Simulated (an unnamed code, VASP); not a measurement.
**GdN in VASP and in the unnamed code**

File INCAR:

```
PREC = Accurate
ENCUT = 600
EDIFF = 1E-6
ISMEAR = -1
SIGMA = 0.017
LREAL = F
LASPH = T
NELM = 200
ALGO = Normal
ISIF = 2
LWAVE = F
LCHARG = T
ISPIN = 2
MAGMOM = 7 -7 0 0
LORBIT = 11
LMAXMIX = 6
LDAU = T
LDAUTYPE = 2
LDAUL = 3 -1
LDAUU = 6.65 0
LDAUJ = 0 0
LDAUPRINT = 1
GGA = PE
LELF = T
LVHAR = T
NBANDS = 35
GGA_COMPAT = F
```

KPOINTS

```
Automatic mesh
0
Gamma
  6 6 6
```

The input POSCAR:

```
GdN
1.0
    4.9623481000      2.4811740500      2.4811740500
    2.4811740500      4.9623481000      2.4811740500
    2.4811740500      2.4811740500      4.9623481000
Gd N
2 2
Direct
    0.0000000000      0.0000000000      0.0000000000
    0.5000000000      0.5000000000      0.5000000000
    0.2500000000      0.2500000000      0.2500000000
    0.7500000000      0.7500000000      0.7500000000
```

Input for the unnamed code:

```yaml
crystal:
  lattice:
    - [4.9623481, 2.48117405, 2.48117405]
    - [2.48117405, 4.9623481, 2.48117405]
    - [2.48117405, 2.48117405, 4.9623481]
  atoms:
    - { symbol: Gd, position: [0.0, 0.0, 0.0], spin: 7.0 }
    - { symbol: Gd, position: [0.5, 0.5, 0.5], spin: -7.0 }
    - { symbol: "N", position: [0.25, 0.25, 0.25] }
    - { symbol: "N", position: [0.75, 0.75, 0.75] }
kpoints:
  mp_grid: { grid: [6, 6, 6], shift: [0, 0, 0] }
magnetization:
  spin_polarized: true
scf:
  occupations: { method: fermi_dirac, width: 0.017 }
  lower_state_search: "off"
  max_iter: 200
hamiltonian:
  pseudopotentials: { kind: paw }
  xc: pbe
  hubbard:
    projectors: all-electron-ortho-atomic
    sites: [{ species: Gd, l: f, u_eff: 6.65 }]
basis:
  ecutwfc: 420
  fft_grid_basis: typed
output:
  forces: true
  stress: true
  eigenvalues: true
  bader: true
  populations: true
  elf: true
  write_potential: true
  volumetric_format: npy
  dos:
    e_range: [-12, 8]
    de: 0.05
    projected: { site_lists: { Gd: [Gd], "N": ["N"] } }
checkpoint:
  read: saved_state
```

Alike in both runs: task single point; functional PBE; k mesh 6 × 6 × 6; occupations fermi-dirac, width 0.017 eV; collinear spin; Hubbard terms Gd f U = 6.65 eV.

|  | VASP | unnamed code |
| --- | --- | --- |
| version | VASP 6.6.1 | unnamed code |
| potentials or method | VASP PAW PBE potentials, release 64 (Gd, N) | PAW plane waves |
| plane-wave cutoff (eV) | 600 | 420 |
| valence electrons in the cell | 46 | 46 |

VASP gave:

```
pressure (GPa)                                                : 4.4
traceless stress, the component that is largest in VASP (GPa) : 0.04
net moment per atom (μB)                                      : 0.00
size of the moment on the site where the two differ most (μB) : 6.87
```

Question: Estimate the unnamed code's values.

Answer: Pressure (GPa): 4.2; traceless stress, the component that is largest in VASP (GPa): 0.05; net moment per atom (μB): 0.00; size of the moment on the site where the two differ most (μB): 6.92.

Site moments also hang on the region over which each program counts them. The programs project onto different local orbitals, so the same U acts differently, and such runs can settle in different states. The unnamed code's warnings: filled band counts differ across k points, stability check not made.

Neither program's run includes spin-orbit coupling.
